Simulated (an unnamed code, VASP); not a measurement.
# SnTe3As in VASP and in the unnamed code

File INCAR:

```
  ALGO = Normal
  EDIFF = 1E-7
  ENCUT = 520
  GGA = PE
  ISIF = 2
  ISMEAR = 0
  LASPH = True
  LCHARG = True
  LELF = True
  LREAL = False
  LVHAR = True
  LWAVE = False
  NBANDS = 48
  NELM = 60
  PREC = Accurate
  SIGMA = 0.1
```

KPOINTS

```
k-points
0
Gamma
  3 3 4
```

Contents of POSCAR:

```
SnTe3As
1.0
    7.3065775500      0.0000000000      0.0000000000
   -3.6532887700      6.3276817700      0.0000000000
    0.0000000000      0.0000000000      6.4964621500
Sn Te As
2 6 2
Direct
    0.6666666700      0.3333333300      0.2500000000
    0.3333333300      0.6666666700      0.7500000000
    0.3253210500      0.1626605200      0.7500000000
    0.6746789500      0.8373394800      0.2500000000
    0.8373394800      0.1626605200      0.7500000000
    0.1626605200      0.8373394800      0.2500000000
    0.8373394800      0.6746789500      0.7500000000
    0.1626605200      0.3253210500      0.2500000000
    0.0000000000      0.0000000000      0.5000000000
    0.0000000000      0.0000000000      0.0000000000
```

Input for the unnamed code:

```yaml
crystal:
  lattice:
    - [7.30657755, 0.0, 0.0]
    - [-3.65328877, 6.32768177, 0.0]
    - [0.0, 0.0, 6.49646215]
  atoms:
    - { symbol: Sn, position: [0.66666667, 0.33333333, 0.25] }
    - { symbol: Sn, position: [0.33333333, 0.66666667, 0.75] }
    - { symbol: Te, position: [0.32532105, 0.16266052, 0.75] }
    - { symbol: Te, position: [0.67467895, 0.83733948, 0.25] }
    - { symbol: Te, position: [0.83733948, 0.16266052, 0.75] }
    - { symbol: Te, position: [0.16266052, 0.83733948, 0.25] }
    - { symbol: Te, position: [0.83733948, 0.67467895, 0.75] }
    - { symbol: Te, position: [0.16266052, 0.32532105, 0.25] }
    - { symbol: As, position: [0.0, 0.0, 0.5] }
    - { symbol: As, position: [0.0, 0.0, 0.0] }
basis:
  ecutwfc: 420
kpoints:
  mp_grid: { grid: [3, 3, 4] }
hamiltonian:
  xc: pbe
scf:
  occupations: { method: gaussian, width: 0.1 }
  lower_state_search: "off"
output:
  forces: true
  stress: true
  eigenvalues: true
```

Change from the starting cell: species swapped into the TlVCl3 type (P6_3/mmc, No. 194).

Alike in both runs: task single point; functional PBE; k mesh 3 × 3 × 4; occupations gaussian, width 0.1 eV; no spin polarisation.

```csv
,VASP,unnamed code
version,VASP 6.6.1,unnamed code
potentials or method,"VASP PAW PBE potentials, release 64 (Sn_d, Te, As)","scalar-relativistic, plane waves, PAW"
plane-wave cutoff (eV),520,420
valence electrons in the cell,74,154
```

VASP gave:

| Item | Value |
| --- | --- |
| gap on the k mesh at the Fermi level (eV) | none |
| pressure (GPa) | 6.1 |
| traceless stress, the component that is largest in VASP (GPa) | 0.44 |
| rms of the force components (eV/Å) | 1.186 |

**Question.** Estimate the unnamed code's values.

**Answer.** gap on the k mesh at the Fermi level (eV): none; pressure (GPa): 6.0; traceless stress, the component that is largest in VASP (GPa): 0.46; rms of the force components (eV/Å): 1.166.

Atom by atom the forces differ by 0.020 eV/Å (rms over components). A gap of «none» marks a metal or a gap that the smearing closes. VASP's potentials hold 74 valence electrons a cell and the unnamed code's 154, so a difference there can come from the potentials and not from the codes.

Neither program's run includes spin-orbit coupling.

How long it took:

- unnamed code: 19 s of wall time on 1 thread of an Intel Xeon at 2.7 GHz, started by `dft run input.yaml --threads 1 --pin off --max-ram 2560MiB --backend cpu --events-out ev --progress --plain --runs-dir out`.

Each time is that of a single run on a host shared with other jobs, which can slow it. A run may also have computed things that aren't shown. The unnamed code was a development build.
